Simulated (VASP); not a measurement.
# Zr36N (a cell with a defect) in VASP: single point with PBE

Aim: the single point of Zr36N (a cell with a defect) with PBE.

Program: VASP 6.6.1. These are calculated values, not measurements. Logs are shortened: lines on timing, memory, paths and dates and some standing lists are left out, and cuts for length are marked.

## Step 1: The cell of the first run

The cell holds a defect, 37 atoms: a = 9.698 Å, b = 9.698 Å, c = 10.338 Å, α = 90.00°, β = 90.00°, γ = 120.00°.

## Step 2: Single point, PBE (with an interstitial atom, then relaxed in part)

Input file INCAR:

```
ALGO = Normal ; EDIFF = 1E-6
ENCUT = 520 ; GGA = PE
ISIF = 2 ; ISMEAR = 0
LASPH = True ; LCHARG = True
LELF = True ; LREAL = Auto
LUSENCCL = False ; LVHAR = True
LWAVE = False ; NBANDS = 242
NELM = 80 ; PREC = Accurate
SIGMA = 0.1
```

Input file KPOINTS:

```
Automatic mesh
0
Gamma
  3 3 2
  0 0 0.5
```

Input file POSCAR:

```
Zr36N
1.0
    4.8491847848     -8.3990344225      0.0000000000
    4.8491847848      8.3990344225      0.0000000000
    0.0000000000      0.0000000000     10.3382398580
Zr N
36 1
Direct
    0.5555791510      0.1109581669      0.1261222662
    0.5553322609      0.1105393124      0.6248396354
    0.2190132247      0.1094176787      0.1242347251
    0.2238325056      0.1118127480      0.6246956007
    0.8905648356      0.1094087272      0.1242395873
    0.8881583720      0.1118148690      0.6245120464
    0.5556650323      0.4443085302      0.1260697269
    0.5554716113      0.4445119914      0.6247809801
    0.2231858531      0.4461589418      0.1263846999
    0.2227181451      0.4451791530      0.6246347745
    0.8889952752      0.4443843522      0.1261162688
    0.8894067409      0.4446326650      0.6248319167
    0.5538110036      0.7767845307      0.1263788635
    0.5548078230      0.7772564035      0.6246469658
    0.2232067815      0.7767640652      0.1263323939
    0.2226122377      0.7773496853      0.6247280929
    0.8905608175      0.7809700830      0.1242364328
    0.8881608544      0.7761419612      0.6247242378
    0.7774470949      0.2225174132      0.3749609690
    0.7769367778      0.2230279519      0.8732146268
    0.4451265952      0.2224185085      0.3748755063
    0.4462997785      0.2230131084      0.8732075140
    0.1119446611      0.2237328508      0.3747909073
    0.1095128317      0.2189499715      0.8751443471
    0.7775614716      0.5548689103      0.3748622668
    0.7769521673      0.5536664034      0.8732091477
    0.4447707096      0.5552142841      0.3747653668
    0.4445718714      0.5554008487      0.8735091483
    0.1108126633      0.5553509906      0.3748260176
    0.1110989569      0.5554535107      0.8735639245
    0.7762412246      0.8880314162      0.3747720117
    0.7810311570      0.8904708870      0.8751496002
    0.4446155867      0.8891355649      0.3748339127
    0.4445114735      0.8888585752      0.8735724668
    0.1119530592      0.8880249616      0.3746251860
    0.1095043120      0.8904809878      0.8751634228
    0.0000513107     -0.0000668441     -0.0003532861
```

Potentials or basis: VASP PAW PBE potentials, release 64 (Zr_sv, N).

The run is started by

```bash
> cat potpaw_PBE.64/Zr_sv/POTCAR potpaw_PBE.64/N/POTCAR > POTCAR
> mpirun -np 1 vasp_std > vasp.out
```

OUTCAR:

```text
EDIFF = 1E-6
   ENCUT = 520
   GGA = PE
   ISIF = 2
   ISMEAR = 0
   LASPH = True
   LREAL = Auto
   NELM = 80
   PREC = Accurate

 ion  position               nearest neighbor table
   1  0.556  0.111  0.126-  33 3.18  21 3.18  19 3.18  22 3.21  20 3.21  34 3.21  15 3.23  13 3.23
                             7 3.23  11 3.23   5 3.26   3 3.26
   2  0.555  0.111  0.625-  22 3.17  20 3.17  34 3.17  33 3.18  19 3.19  21 3.19   4 3.22   6 3.22
                            16 3.23  14 3.23   8 3.24  12 3.24
   3  0.219  0.109  0.124-  37 2.25  36 3.16  24 3.16   5 3.19  17 3.19  35 3.19  23 3.19  21 3.21
                            22 3.22   9 3.25  15 3.25   7 3.26   1 3.26
   4  0.224  0.112  0.625-  22 3.18  21 3.18  36 3.19  24 3.19  23 3.20  35 3.20   2 3.22   8 3.22
                            16 3.24  10 3.24  18 3.26   6 3.26
   5  0.891  0.109  0.124-  37 2.25  32 3.16  24 3.16  17 3.19   3 3.19  31 3.19  23 3.19  19 3.21
                            20 3.22   9 3.25  13 3.25   1 3.26  11 3.26
   6  0.888  0.112  0.625-  20 3.18  19 3.18  32 3.19  24 3.19  23 3.19  31 3.19   2 3.22  12 3.22
                            14 3.24  10 3.24  18 3.26   4 3.26
   7  0.556  0.444  0.126-  27 3.18  25 3.18  21 3.18  26 3.21  22 3.21  28 3.21  11 3.23   1 3.23
                            13 3.23   9 3.23   3 3.26  17 3.26
   8  0.555  0.445  0.625-  26 3.17  22 3.17  28 3.18  27 3.18  21 3.19  25 3.19  18 3.22   4 3.22
                            14 3.23  10 3.23  12 3.24   2 3.24
   9  0.223  0.446  0.126-  27 3.17  29 3.17  23 3.18  15 3.21  13 3.21  30 3.21  28 3.21  24 3.22
[... 40 lines left out ...]
                            25 3.23  19 3.23  33 3.24  27 3.24
  30  0.111  0.555  0.874-  12 3.17  16 3.18  10 3.18  15 3.21   9 3.21  11 3.21  26 3.23  20 3.23
                            34 3.23  28 3.23  24 3.26  36 3.26
  31  0.776  0.888  0.375-  13 3.18  14 3.18   5 3.19  17 3.19   6 3.19  18 3.20  27 3.22  33 3.22
                            25 3.24  19 3.24  23 3.26  35 3.26
  32  0.781  0.890  0.875-  37 2.25   5 3.16  17 3.16  36 3.19  24 3.19  18 3.19   6 3.19  14 3.21
                            13 3.22  20 3.25  26 3.25  34 3.26  28 3.26
  33  0.445  0.889  0.375-  15 3.17  13 3.17   1 3.18   2 3.18  14 3.19  16 3.19  35 3.22  31 3.22
                            21 3.23  19 3.23  29 3.24  27 3.24
  34  0.445  0.889  0.874-   2 3.17  16 3.18  14 3.18  15 3.21  13 3.21   1 3.21  22 3.23  20 3.23
                            30 3.23  28 3.23  32 3.26  36 3.26
  35  0.112  0.888  0.375-  15 3.18  16 3.18  17 3.19   3 3.19   4 3.20  18 3.20  29 3.22  33 3.22
                            25 3.24  21 3.24  23 3.26  31 3.26
  36  0.110  0.890  0.875-  37 2.24   3 3.16  17 3.16  24 3.19  32 3.19  18 3.19   4 3.19  16 3.21
                            15 3.22  22 3.25  26 3.25  34 3.26  30 3.26
  37  0.000  1.000  1.000-  36 2.24  32 2.25  24 2.25   3 2.25  17 2.25   5 2.25

  LATTYP: Found a hexagonal cell.
 ALAT       =     9.6983695695
 C/A-ratio  =     1.0659770989

  Lattice vectors:

 A1 = (   4.8491847848,  -8.3990344225,   0.0000000000)
 A2 = (   4.8491847848,   8.3990344225,   0.0000000000)
 A3 = (   0.0000000000,   0.0000000000,  10.3382398580)

Analysis of symmetry for initial positions (statically):
=====================================================================
 Subroutine PRICEL returns:
 Original cell was already a primitive cell.

 Routine SETGRP: Setting up the symmetry group for a
 hexagonal supercell.

 Subroutine GETGRP returns: Found  1 space group operations
 (whereof  1 operations were pure point group operations)
 out of a pool of 24 trial point group operations.

The static configuration has the point symmetry C_1 .

Analysis of symmetry for dynamics (positions and initial velocities):
=====================================================================
 Subroutine PRICEL returns:
 Original cell was already a primitive cell.

 Routine SETGRP: Setting up the symmetry group for a
 hexagonal supercell.

 Subroutine GETGRP returns: Found  1 space group operations
 (whereof  1 operations were pure point group operations)
 out of a pool of 24 trial point group operations.

The dynamic configuration has the point symmetry C_1 .

 Subroutine INISYM returns: Found  1 space group operations
 (whereof  1 operations are pure point group operations),
 and found     1 'primitive' translations

----------------------------------------------------------------------------------------

                                     Primitive cell

  volume of cell :     842.1214

  direct lattice vectors                    reciprocal lattice vectors
     4.849184785 -8.399034422  0.000000000     0.103110115 -0.059530653  0.000000000
     4.849184785  8.399034422  0.000000000     0.103110115  0.059530653 -0.000000000
     0.000000000  0.000000000 10.338239858    -0.000000000  0.000000000  0.096728265

  length of vectors
[... 95 lines left out ...]

  Length of vectors
     0.039687102  0.039687102  0.048364132

  Shift w.r.t. Gamma in fractional coordinates (k-lattice)
     0.000000000  0.000000000  0.500000000

 Subroutine IBZKPT returns following result:
 ===========================================

 Found      9 irreducible k-points:

 Following reciprocal coordinates:
            Coordinates               Weight
  0.000000  0.000000  0.250000      2.000000
  0.333333  0.000000  0.250000      2.000000
  0.000000  0.333333  0.250000      2.000000
 -0.333333  0.333333  0.250000      2.000000
 -0.333333  0.000000  0.250000      2.000000
  0.000000 -0.333333  0.250000      2.000000
  0.333333 -0.333333  0.250000      2.000000
  0.333333  0.333333  0.250000      2.000000
 -0.333333 -0.333333  0.250000      2.000000
   k-points           NKPTS =      9   k-points in BZ     NKDIM =      9   number of bands    NBANDS=    242
   number of dos      NEDOS =    301   number of ions     NIONS =     37
   total plane-waves  NPLWV = 414720
   dimension x,y,z NGX =    72 NGY =   72 NGZ =   80
   dimension x,y,z NGXF=   144 NGYF=  144 NGZF=  160
   ions per type =              36   1
   NGX,Y,Z   is equivalent  to a cutoff of  12.34, 12.34, 12.86 a.u.
   NGXF,Y,Z  is equivalent  to a cutoff of  24.68, 24.68, 25.73 a.u.
 SYSTEM =  unknown system
   PREC   = accura    normal or accurate (medium, high low for compatibility)
   ISTART =      0    job   : 0-new  1-cont  2-samecut
   ICHARG =      2    charge: 1-file 2-atom 10-const
   ISPIN  =      1    spin polarized calculation?
   LNONCOLLINEAR =      F non collinear calculations
   LSORBIT =      F    spin-orbit coupling
   LASPH  =      T    aspherical Exc in radial PAW
   ENCUT  =  520.0 eV  38.22 Ry    6.18 a.u.  18.03 18.03 19.22*2*pi/ulx,y,z
   NELM   =     80;   NELMIN=  2; NELMDL= -5     # of ELM steps
   EDIFF  = 0.1E-05   stopping-criterion for ELM
   LREAL  =      T    real-space projection
   EDIFFG = 0.1E-04   stopping-criterion for IOM
   NSW    =      0    number of steps for IOM
   IBRION =     -1    ionic relax: 0-MD 1-quasi-New 2-CG
   NFREE  =      0    steps in history (QN), initial steepest desc. (CG)
   ISIF   =      2    stress and relaxation
   ISYM   =      2    0-nonsym 1-usesym 2-fastsym
   POTIM  = 0.5000    time-step for ionic-motion
   TEBEG  =    0.0;   TEEND  =   0.0 temperature during run
   PSTRESS=    0.0 pullay stress
   NELECT =     437.0000    total number of electrons
   NUPDOWN=      -1.0000    fix difference up-down
   EMIN   =  10.00;   EMAX   =-10.00  energy-range for DOS
   EFERMI =   0.00;   METHOD = LEGACY
   ISMEAR =     0;   SIGMA  =   0.10  broadening in eV -4-tet -1-fermi 0-gaus
   EFERMI_NEDOS =   21; number of points for ismear=-14 and -15
   IALGO  =     38    algorithm
   IMIX   =      4    mixing-type and parameters
     AMIX     =   0.40;   BMIX     =  1.00
     AMIX_MAG =   1.60;   BMIX_MAG =  1.00
  volume/ion in A,a.u.               =      22.76       153.59
  Fermi-wavevector in a.u.,A,eV,Ry     =   1.315559  2.486046 23.547550  1.730696
  Thomas-Fermi vector in A             =   2.445733
   LORBIT       =      0    0 simple, 1 ext, 2 COOP (PROOUT), +10 PAW based schemes
   GGA     = PE    functional components
   LHFCALC =     F    Hartree Fock is set to
   AEXX    =    0.0000 exact exchange contribution
   IVDW    =     0    specifies the selected vdW correction
   LEPSILON=     F    determine dielectric tensor
   LRPA    =     F    only Hartree local field effects (RPA)
 non-spin polarized calculation
 Gauss-broadening in eV      SIGMA  =   0.10
  energy-cutoff  :      520.00
  volume of cell :      842.12
 maximum number of plane-waves:     22692
   NGX = 37   NGY = 37   NGZ = 39

 number of electron     437.0000008 magnetization

 Free energy of the ion-electron system (eV)
  ---------------------------------------------------
  ext. energy  EPLUGINS =         0.00000000
  ---------------------------------------------------
  free energy    TOTEN  =      -318.92767216 eV

  energy without entropy =     -318.81392407  energy(sigma->0) =     -318.87079811

 E-fermi :   9.0095     XC(G=0): -11.1040

 val. band max:        9.0034422881   @ k =   0.0000   0.0000   0.2500
 cond. band min:       9.0289808413   @ k =   0.0000   0.0000   0.2500
 fundamental gap:      0.0255385531
 Fermi energy:         9.0094587075

 k-point     1 :       0.0000    0.0000    0.2500
  band No.  band energies     occupation
      1     -39.8194      2.00000
      2     -39.7793      2.00000
      3     -39.7302      2.00000
      4     -39.7302      2.00000
      5     -39.7299      2.00000
      6     -39.7289      2.00000
[... 2086 lines left out ...]
    229       9.2708      0.00022
    230       9.2783      0.00014
 [bands above 230 left out]

------------------------ aborting loop because EDIFF is reached ----------------------------------------

  FORCE on cell =-STRESS in cart. coord.  units (eV):
  Direction    XX          YY          ZZ          XY          YZ          ZX
  --------------------------------------------------------------------------------------
  -------------------------------------------------------------------------------------
  Total        1.8490971      1.8407864      1.8639262      0.0002693      0.0032595      0.0004443
  in kB        3.5179982      3.5021866      3.5462112      0.0005124      0.0062013      0.0008452
  external PRESSURE =       3.5221320 kB  Pullay stress =       0.0000000 kB

 VOLUME and BASIS-vectors are now :
 -----------------------------------------------------------------------------
  energy-cutoff  :      520.00
  volume of cell :      842.12
      direct lattice vectors                 reciprocal lattice vectors
     4.849184785 -8.399034422  0.000000000     0.103110115 -0.059530653  0.000000000
     4.849184785  8.399034422  0.000000000     0.103110115  0.059530653 -0.000000000
     0.000000000  0.000000000 10.338239858    -0.000000000  0.000000000  0.096728265

 POSITION                                       TOTAL-FORCE (eV/Angst)
 -----------------------------------------------------------------------------------
      3.23216     -3.73439      1.30388         0.001909      0.000013     -0.003422
      3.22893     -3.73583      6.45974         0.005065      0.000268     -0.002832
      1.59262     -0.92050      1.28437         0.005299     -0.001507      0.008876
      1.62761     -0.94086      6.45825        -0.002967      0.001884     -0.001094
      4.84906     -6.56096      1.28442         0.000371      0.004232      0.009714
      4.84906     -6.52054      6.45636         0.000003     -0.001903      0.011729
[... 29 lines left out ...]
      4.84911      6.55945      9.04765        -0.000064     -0.009234     -0.009363
      4.84911      8.39804     10.33459        -0.000306      0.001947      0.004276
 -----------------------------------------------------------------------------------
    total drift:                                0.000192      0.001393     -0.004212

  FREE ENERGIE OF THE ION-ELECTRON SYSTEM (eV)
  ---------------------------------------------------
  free  energy   TOTEN  =      -318.9276721593 eV

  energy  without entropy=     -318.8139240670  energy(sigma->0) =     -318.87079811
```

Run time: 7.6 min. Hardware: 1 × NVIDIA H100 80GB with 1 thread of Intel Xeon Platinum 8481C at 2.70GHz (Sapphire Rapids), shared host; peak memory 2.4 GiB.

Results:

```yaml
Free_energy: -318.9277 eV
Pressure: 0.4 GPa
Largest_force: 0.013 eV/Å
Band_gap_on_the_k_mesh: zero (an odd number of electrons rules out a gap without spin polarisation)
```

Forces on the atoms (eV/Å):
```
Zr   0.002  0.000 -0.003
Zr   0.005  0.000 -0.003
Zr   0.005 -0.002  0.009
Zr  -0.003  0.002 -0.001
Zr   0.000  0.004  0.010
Zr   0.000 -0.002  0.012
Zr   0.000  0.001 -0.003
Zr   0.000  0.000 -0.001
Zr  -0.001 -0.002  0.000
Zr  -0.008 -0.004  0.002
Zr  -0.002  0.000 -0.003
Zr  -0.005  0.000 -0.003
Zr   0.001 -0.002  0.000
Zr   0.007 -0.004  0.002
Zr   0.000  0.005  0.002
Zr   0.000  0.007 -0.002
Zr  -0.005 -0.002  0.009
Zr   0.003  0.002 -0.003
Zr   0.000 -0.003 -0.005
Zr   0.000  0.001 -0.003
Zr   0.000  0.001  0.000
Zr  -0.001  0.002 -0.002
Zr  -0.003 -0.003 -0.003
Zr   0.002  0.001 -0.008
Zr   0.000  0.001  0.001
Zr   0.001  0.002 -0.002
Zr   0.000  0.006  0.001
Zr   0.000  0.006  0.003
Zr   0.000 -0.003  0.001
Zr   0.004 -0.004  0.001
Zr   0.003 -0.003 -0.002
Zr  -0.003  0.001 -0.008
Zr   0.000 -0.003  0.001
Zr  -0.004 -0.004  0.000
Zr   0.000  0.005  0.008
Zr   0.000 -0.009 -0.009
N    0.000  0.002  0.004
```

Levels at points of the mesh, in eV from the Fermi level:
```tsv
k point	band 214	band 215	band 216	band 217	band 218	band 219	band 220	band 221	band 222	band 223
(0.00, 0.00, 0.25)	-0.45	-0.45	-0.01	-0.01	-0.01	0.02	0.02	0.19	0.19	0.29
```

Caveat: the cell differs from its parent crystal (with an interstitial atom, then relaxed in part).

The gap in the log of VASP goes by the Fermi energy; the results here count the filled bands.